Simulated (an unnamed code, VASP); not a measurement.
Two plane-wave programs on InSb

```
In Sb
1.0
     3.81863   -0.20098   -0.20098
    -0.20098    3.81863   -0.20098
    -0.20098   -0.20098    3.81863
In Sb
1 1
Direct
  0.00000 0.00000 0.00000
  0.50000 0.50000 0.50000
```

Alike in both runs: task single point; functional PBE; dispersion D3(BJ); k mesh 14 × 14 × 14; occupations gaussian, width 0.15 eV; no spin polarisation.

|  | VASP | unnamed code |
| --- | --- | --- |
| version | VASP 6.6.1 | unnamed code |
| potentials or method | VASP PAW PBE potentials, release 64 (In_d, Sb) | scalar-relativistic, plane waves, PAW |
| plane-wave cutoff (eV) | 520 | 420 |
| valence electrons in the cell | 18 | 28 |

|  | VASP | unnamed code | unnamed code less VASP |
| --- | --- | --- | --- |
| gap on the k mesh at the Fermi level (eV) | none | none | - |
| pressure (GPa) | -1.0 | -0.9 | +0.07 |
| traceless stress, the component that is largest in VASP (GPa) | 2.62 | 2.61 | -0.002 |

A gap of «none» marks a metal or a gap that the smearing closes. VASP's potentials hold 18 valence electrons a cell and the unnamed code's 28, so a difference there can come from the potentials and not from the codes.

Spin-orbit coupling is off throughout.

Cost of the runs:

- unnamed code: 13 s of wall time on 1 thread of an Intel Xeon at 2.7 GHz, started by `dft run input.yaml --threads 1 --pin off --max-ram 2560MiB --backend cpu --events-out ev --progress --plain --runs-dir out`.

Each run was timed once on a shared host, so it is rough. A time includes anything else that the run computed. The unnamed code was a development build.
